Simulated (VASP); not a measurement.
# MoS2 in VASP: single point with PBEsol+D3(BJ)

Aim: the single point of MoS2 with PBEsol+D3(BJ).

Everything below comes from runs of VASP 6.6.1. Logs are shortened: lines on timing, memory, paths and dates and some standing lists are left out, and cuts for length are marked.

**1. The cell of the first run**

The cell holds a slab with vacuum, 3 atoms: a = 3.120 Å, b = 3.120 Å, c = 24.460 Å, α = 90.00°, β = 90.00°, γ = 120.00°.

**2. Single point, PBEsol+D3(BJ)**

INCAR reads:

```
SYSTEM = MoS2
PREC = Accurate
ENCUT = 400
EDIFF = 1E-6
ISMEAR = 0
SIGMA = 0.04
LREAL = .False.
LASPH = .True.
NELM = 120
ALGO = Normal
ISIF = 2
LWAVE = .False.
LCHARG = .False.
LDIPOL = .True.
IDIPOL = 3
DIPOL = 0.5 0.5 0.379
GGA = PS
IVDW = 12
NBANDS = 20
GGA_COMPAT = .False.
NELMDL = -8
```

KPOINTS reads:

```
regular mesh
0
Gamma
  12 12 1
  0 0 0
```

POSCAR reads:

```
MoS2
1.0
    3.1203657488      0.0000000000      0.0000000000
   -1.5601828744      2.7023160076      0.0000000000
    0.0000000000      0.0000000000     24.4600000000
S Mo
2 1
Direct
    0.6666666667      0.3333333333      0.3155143479
    0.6666666667      0.3333333333      0.4430773698
    0.3333333333      0.6666666667      0.3794159056
```

Potentials or basis: VASP PAW PBE potentials, release 64 (S, Mo_sv).

Run with:

```
cat potpaw_PBE.64/S/POTCAR potpaw_PBE.64/Mo_sv/POTCAR > POTCAR
mpirun -np 1 vasp_std > vasp.out
```

OUTCAR:

```text
SYSTEM = MoS2
   PREC = Accurate
   ENCUT = 400
   EDIFF = 1E-6
   ISMEAR = 0
   LREAL = .False.
   LASPH = .True.
   NELM = 120
   ISIF = 2
   GGA = PS
   IVDW = 12
   NELMDL = -8
 IVDW          = 12

 ion  position               nearest neighbor table
   1  0.667  0.333  0.316-   3 2.39   3 2.39   3 2.39
   2  0.667  0.333  0.443-   3 2.38   3 2.38   3 2.38
   3  0.333  0.667  0.379-   2 2.38   2 2.38   2 2.38   1 2.39   1 2.39   1 2.39

  LATTYP: Found a hexagonal cell.
 ALAT       =     3.1203657488
 C/A-ratio  =     7.8388246664

  Lattice vectors:

 A1 = (   3.1203657488,   0.0000000000,   0.0000000000)
 A2 = (  -1.5601828744,   2.7023160076,   0.0000000000)
 A3 = (   0.0000000000,   0.0000000000,  24.4600000000)

Analysis of symmetry for initial positions (statically):
=====================================================================
 Subroutine PRICEL returns:
 Original cell was already a primitive cell.

 Routine SETGRP: Setting up the symmetry group for a
 hexagonal supercell.

 Subroutine GETGRP returns: Found  6 space group operations
 (whereof  6 operations were pure point group operations)
 out of a pool of 24 trial point group operations.

The static configuration has the point symmetry C_3v.

Analysis of symmetry for dynamics (positions and initial velocities):
=====================================================================
 Subroutine PRICEL returns:
 Original cell was already a primitive cell.

 Routine SETGRP: Setting up the symmetry group for a
 hexagonal supercell.

 Subroutine GETGRP returns: Found  6 space group operations
 (whereof  6 operations were pure point group operations)
 out of a pool of 24 trial point group operations.

The dynamic configuration has the point symmetry C_3v.

 Subroutine INISYM returns: Found  6 space group operations
 (whereof  6 operations are pure point group operations),
 and found     1 'primitive' translations

----------------------------------------------------------------------------------------

                                     Primitive cell

  volume of cell :     206.2520

  direct lattice vectors                    reciprocal lattice vectors
     3.120365749  0.000000000  0.000000000     0.320475252  0.185026473  0.000000000
    -1.560182874  2.702316008  0.000000000     0.000000000  0.370052946  0.000000000
     0.000000000  0.000000000 24.460000000     0.000000000  0.000000000  0.040883074

  length of vectors
     3.120365749  3.120365749 24.460000000     0.370052946  0.370052946  0.040883074

  position of ions in fractional coordinates (direct lattice)
     0.666666667  0.333333333  0.315514348
     0.666666667  0.333333333  0.443077370
     0.333333333  0.666666667  0.379415906

  ion indices of the primitive-cell ions
   primitive index   ion index
                 1           1
                 2           2
                 3           3

----------------------------------------------------------------------------------------

 KPOINTS: regular mesh

Automatic generation of k-mesh.
 Grid dimensions read from file:
 generate k-points for:   12   12    1

 Generating k-lattice:

  Cartesian coordinates                     Fractional coordinates (reciprocal lattice)
     0.026706271  0.015418873  0.000000000     0.083333333  0.000000000  0.000000000
     0.000000000  0.030837746  0.000000000     0.000000000  0.083333333  0.000000000
     0.000000000  0.000000000  0.040883074     0.000000000  0.000000000  1.000000000

  Length of vectors
     0.030837746  0.030837746  0.040883074

  Shift w.r.t. Gamma in fractional coordinates (k-lattice)
     0.000000000  0.000000000  0.000000000

 Subroutine IBZKPT returns following result:
 ===========================================

 Found     19 irreducible k-points:

 Following reciprocal coordinates:
            Coordinates               Weight
  0.000000  0.000000  0.000000      1.000000
  0.083333  0.000000  0.000000      6.000000
  0.166667  0.000000  0.000000      6.000000
  0.250000  0.000000  0.000000      6.000000
  0.333333  0.000000  0.000000      6.000000
  0.416667  0.000000  0.000000      6.000000
[... 11 lines left out ...]
  0.333333  0.250000  0.000000     12.000000
  0.333333  0.333333  0.000000      2.000000
   k-points           NKPTS =     19   k-points in BZ     NKDIM =     19   number of bands    NBANDS=     20
   number of dos      NEDOS =    301   number of ions     NIONS =      3
   total plane-waves  NPLWV =  64000
   dimension x,y,z NGX =    20 NGY =   20 NGZ =  160
   dimension x,y,z NGXF=    40 NGYF=   40 NGZF=  320
   ions per type =               2   1
   NGX,Y,Z   is equivalent  to a cutoff of  10.66, 10.66, 10.87 a.u.
   NGXF,Y,Z  is equivalent  to a cutoff of  21.31, 21.31, 21.75 a.u.
 SYSTEM =  MoS2
   PREC   = accura    normal or accurate (medium, high low for compatibility)
   ISTART =      0    job   : 0-new  1-cont  2-samecut
   ICHARG =      2    charge: 1-file 2-atom 10-const
   ISPIN  =      1    spin polarized calculation?
   LNONCOLLINEAR =      F non collinear calculations
   LSORBIT =      F    spin-orbit coupling
   LASPH  =      T    aspherical Exc in radial PAW
   ENCUT  =  400.0 eV  29.40 Ry    5.42 a.u.   5.09  5.09 39.89*2*pi/ulx,y,z
   NELM   =    120;   NELMIN=  2; NELMDL= -8     # of ELM steps
   EDIFF  = 0.1E-05   stopping-criterion for ELM
   LREAL  =      F    real-space projection
[... 7 lines left out ...]
   TEBEG  =    0.0;   TEEND  =   0.0 temperature during run
   PSTRESS=    0.0 pullay stress
   NELECT =      26.0000    total number of electrons
   NUPDOWN=      -1.0000    fix difference up-down
   EMIN   =  10.00;   EMAX   =-10.00  energy-range for DOS
   EFERMI =   0.00;   METHOD = LEGACY
   ISMEAR =     0;   SIGMA  =   0.04  broadening in eV -4-tet -1-fermi 0-gaus
   EFERMI_NEDOS =   21; number of points for ismear=-14 and -15
   IALGO  =     38    algorithm
   IMIX   =      4    mixing-type and parameters
     AMIX     =   0.40;   BMIX     =  1.00
     AMIX_MAG =   1.60;   BMIX_MAG =  1.00
  volume/ion in A,a.u.               =      68.75       463.95
  Fermi-wavevector in a.u.,A,eV,Ry     =   0.820855  1.551192  9.167651  0.673803
  Thomas-Fermi vector in A             =   1.931911
   LORBIT       =      0    0 simple, 1 ext, 2 COOP (PROOUT), +10 PAW based schemes
   GGA     = PS    functional components
   LHFCALC =     F    Hartree Fock is set to
   AEXX    =    0.0000 exact exchange contribution
   IVDW    =    12    specifies the selected vdW correction
   LEPSILON=     F    determine dielectric tensor
   LRPA    =     F    only Hartree local field effects (RPA)
 non-spin polarized calculation
 Gauss-broadening in eV      SIGMA  =   0.04
  energy-cutoff  :      400.00
  volume of cell :      206.25
 maximum number of plane-waves:      3771
   NGX = 11   NGY = 11   NGZ = 79

 dipolmoment           0.000000      0.000000     -0.000071 electrons x Angstroem

 number of electron      26.0000003 magnetization

 dipolmoment           0.000000      0.000000      0.000228 electrons x Angstroem

 Free energy of the ion-electron system (eV)
  ---------------------------------------------------
  ext. energy  EPLUGINS =         0.00000000
  ---------------------------------------------------
  free energy    TOTEN  =       -23.41806035 eV

  energy without entropy =      -23.41806035  energy(sigma->0) =      -23.41806035

 E-fermi :  -2.2935     XC(G=0):  -3.2005

 val. band max:       -2.6319508479   @ k =   0.3333   0.3333   0.0000
 cond. band min:      -0.7501768474   @ k =   0.3333   0.3333   0.0000
 fundamental gap:      1.8817740005
 Fermi energy:        -2.2935380381

 k-point     1 :       0.0000    0.0000    0.0000
  band No.  band energies     occupation
      1     -63.3079      2.00000
      2     -37.5398      2.00000
      3     -37.2487      2.00000
      4     -37.2487      2.00000
      5     -16.9317      2.00000
      6     -15.5622      2.00000
[... 12 lines left out ...]
     19       2.9987      0.00000
     20       3.4661      0.00000

 k-point     2 :       0.0833    0.0000    0.0000
  band No.  band energies     occupation
      1     -63.3046      2.00000
      2     -37.5336      2.00000
      3     -37.2807      2.00000
      4     -37.2560      2.00000
      5     -16.8188      2.00000
      6     -15.5158      2.00000
[... 12 lines left out ...]
     19       3.1404      0.00000
     20       3.6301      0.00000

 k-point     3 :       0.1667    0.0000    0.0000
  band No.  band energies     occupation
      1     -63.2955      2.00000
      2     -37.5162      2.00000
      3     -37.3673      2.00000
      4     -37.2756      2.00000
      5     -16.4971      2.00000
      6     -15.3837      2.00000
[... 12 lines left out ...]
     19       3.5547      0.00000
     20       4.0596      0.00000

 k-point     4 :       0.2500    0.0000    0.0000
  band No.  band energies     occupation
      1     -63.2831      2.00000
      2     -37.4925      2.00000
      3     -37.4841      2.00000
      4     -37.3023      2.00000
      5     -16.0185      2.00000
      6     -15.1890      2.00000
[... 12 lines left out ...]
     19       4.2003      0.00000
     20       4.7374      0.00000

 k-point     5 :       0.3333    0.0000    0.0000
  band No.  band energies     occupation
      1     -63.2707      2.00000
      2     -37.5987      2.00000
      3     -37.4686      2.00000
      4     -37.3288      2.00000
      5     -15.4761      2.00000
      6     -14.9736      2.00000
[... 12 lines left out ...]
     19       4.8834      0.00000
     20       5.3874      0.00000
[... 238 lines left out ...]
      6     -14.6431      2.00000
[... 12 lines left out ...]
     19       6.6449      0.00000
     20       6.6603      0.00000

 k-point    17 :       0.2500    0.2500    0.0000
  band No.  band energies     occupation
      1     -63.2582      2.00000
      2     -37.6265      2.00000
      3     -37.4447      2.00000
      4     -37.4442      2.00000
      5     -14.8649      2.00000
      6     -14.7024      2.00000
[... 12 lines left out ...]
     19       5.8639      0.00000
     20       6.1419      0.00000

 k-point    18 :       0.3333    0.2500    0.0000
  band No.  band energies     occupation
      1     -63.2537      2.00000
      2     -37.6321      2.00000
      3     -37.4904      2.00000
      4     -37.4360      2.00000
      5     -14.6146      2.00000
      6     -14.5886      2.00000
[... 12 lines left out ...]
     19       5.6961      0.00000
     20       6.7652      0.00000

 k-point    19 :       0.3333    0.3333    0.0000
  band No.  band energies     occupation
      1     -63.2520      2.00000
      2     -37.5973      2.00000
      3     -37.5447      2.00000
      4     -37.4328      2.00000
      5     -14.5438      2.00000
      6     -14.5205      2.00000
[... 12 lines left out ...]
     19       5.0021      0.00000
     20       7.0561      0.00000

------------------------ aborting loop because EDIFF is reached ----------------------------------------

 vacuum level on the upper side and lower side of the slab       (xc-potential included)        -0.005        -0.010

 Edisp (eV)   -0.74870

 E8    (eV) :    -0.4909

  FORCE on cell =-STRESS in cart. coord.  units (eV):
  Direction    XX          YY          ZZ          XY          YZ          ZX
  --------------------------------------------------------------------------------------
  -------------------------------------------------------------------------------------
  Total      -0.13571    -0.13571     0.06074     0.00000     0.00000     0.00000
  in kB      -1.05422    -1.05422     0.47184     0.00000     0.00000     0.00000
  external pressure =       -0.55 kB  Pullay stress =        0.00 kB

 VOLUME and BASIS-vectors are now :
 -----------------------------------------------------------------------------
  energy-cutoff  :      400.00
  volume of cell :      206.25
      direct lattice vectors                 reciprocal lattice vectors
     3.120365749  0.000000000  0.000000000     0.320475252  0.185026473  0.000000000
    -1.560182874  2.702316008  0.000000000     0.000000000  0.370052946  0.000000000
     0.000000000  0.000000000 24.460000000     0.000000000  0.000000000  0.040883074

 POSITION                                       TOTAL-FORCE (eV/Angst)
 -----------------------------------------------------------------------------------
      1.56018      0.90077      7.71748        -0.000000      0.000000     -0.009267
      1.56018      0.90077     10.83767         0.000000      0.000000      0.104384
     -0.00000      1.80154      9.28051         0.000000     -0.000000     -0.095117
 -----------------------------------------------------------------------------------
    total drift:                                0.000001     -0.000000      0.000379

  FREE ENERGIE OF THE ION-ELECTRON SYSTEM (eV)
  ---------------------------------------------------
  free  energy   TOTEN  =       -24.1667584104 eV

  energy  without entropy=      -24.1667584104  energy(sigma->0) =      -24.16675841

 vacuum level on the upper side and lower side of the slab         3.279         3.274
```

Run time: 75 s. Hardware: 1 thread of Intel Xeon 8481C, shared host; peak memory 0.27 GiB.

What came out:

```
Free energy                : -24.1668 eV
Largest force              : 0.104 eV/Å
Band gap on the k mesh     : 1.88 eV
Dispersion energy per atom : -0.250 eV
```

Forces in eV/Å, atoms in the order of the input:
```
S    0.000  0.000 -0.009
S    0.000  0.000  0.104
Mo   0.000  0.000 -0.095
```

Levels at points of the mesh, in eV from the valence-band top:
| k point | band 9 | band 10 | band 11 | band 12 | band 13 | band 14 | band 15 | band 16 | band 17 | band 18 |
| --- | --- | --- | --- | --- | --- | --- | --- | --- | --- | --- |
| (0.00, 0.00, 0.00) | -2.61 | -1.92 | -1.43 | -1.43 | -0.14 | 2.95 | 2.95 | 3.22 | 3.22 | 5.50 |
| (0.50, 0.00, 0.00) | -4.23 | -3.21 | -1.98 | -0.84 | -0.67 | 2.48 | 2.98 | 3.99 | 4.54 | 6.25 |

Caveat: the PAW data sets were made with another functional, which shifts forces and pressure a little.
